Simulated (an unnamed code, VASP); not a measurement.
## Two plane-wave programs on Ca2PbAu2

```
Ca Au Pb
1.0
     8.12429    0.00000    0.00000
     0.00000    8.12429    0.00000
     0.00000    0.00000    3.86647
Ca Au Pb
4 4 2
Direct
  0.17330 0.67330 0.50000
  0.32670 0.17330 0.50000
  0.82670 0.32670 0.50000
  0.67330 0.82670 0.50000
  0.62284 0.12284 0.00000
  0.87716 0.62284 0.00000
  0.37716 0.87716 0.00000
  0.12284 0.37716 0.00000
  0.00000 0.00000 0.00000
  0.50000 0.50000 0.00000
```

Alike in both runs: task single point; functional LDA; k mesh 4 × 4 × 9; no spin polarisation.

|  | VASP | unnamed code |
| --- | --- | --- |
| version | VASP 6.6.1 | unnamed code |
| potentials or method | VASP PAW LDA potentials, release 64 (Ca_sv, Au, Pb_d) | PAW plane waves |
| plane-wave cutoff (eV) | 520 | 420 |
| occupations | fermi-dirac, width 0.1 eV | fermi-dirac |
| valence electrons in the cell | 112 | 144 |

```tsv
	VASP	unnamed code	unnamed code less VASP
pressure (GPa)	-4.8	-5.0	-0.15
traceless stress, the component that is largest in VASP (GPa)	0.56	0.55	-0.011
rms of the force components (eV/Å)	0.036	0.038	+0.0020
```

LDA's correlation is that of Perdew and Zunger in VASP and of Perdew and Wang (1992) in the unnamed code. Atom by atom the forces differ by 0.002 eV/Å (rms over components). VASP's potentials hold 112 valence electrons a cell and the unnamed code's 144, so a difference there can come from the potentials and not from the codes.

Spin-orbit coupling is off throughout.
